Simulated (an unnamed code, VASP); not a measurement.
## Two plane-wave programs on Cs3Ta

```xyz
4
Lattice="5.9938 0.0000 0.0000 0.0000 5.9938 0.0000 0.0000 0.0000 5.9867" Properties=species:S:1:pos:R:3 pbc="T T T"
Cs    0.0000    2.9969    2.9934
Cs    2.9969    0.0000    2.9934
Cs    2.9969    2.9969    0.0000
Ta    0.0000    0.0000    0.0000
```

Alike in both runs: functional PBE; k mesh 8 × 8 × 8; occupations gaussian, width 0.1 eV; no spin polarisation.

The unnamed code relaxed the structure, and its values are those at the end. VASP's run is a single point on that final structure, the one shown.

|  | VASP | unnamed code |
| --- | --- | --- |
| version | VASP 6.6.1 | unnamed code |
| potentials or method | VASP PAW PBE potentials, release 64 (Cs_sv, Ta_pv) | scalar-relativistic, plane waves, PAW |
| plane-wave cutoff (eV) | 520 | 420 |
| valence electrons in the cell | 38 | 40 |

|  | VASP | unnamed code | unnamed code less VASP |
| --- | --- | --- | --- |
| gap on the k mesh at the Fermi level (eV) | none | none | - |
| pressure (GPa) | 0.0 | 0.0 | -0.02 |

A gap of «none» marks a metal or a gap that the smearing closes. VASP's potentials hold 38 valence electrons a cell and the unnamed code's 40, so a difference there can come from the potentials and not from the codes.

Neither program's run includes spin-orbit coupling.

Run times:

- unnamed code: 50 s of wall time on 1 thread of an Arm Neoverse V2, started by `dft run input.yaml --threads 1 --pin off --max-ram 2560MiB --backend cpu --events-out ev --progress --plain --runs-dir out`.

Each time is that of a single run on a shared host, so it is rough. The unnamed code's time covers its whole relaxation, of 2 steps. The unnamed code was a development build.
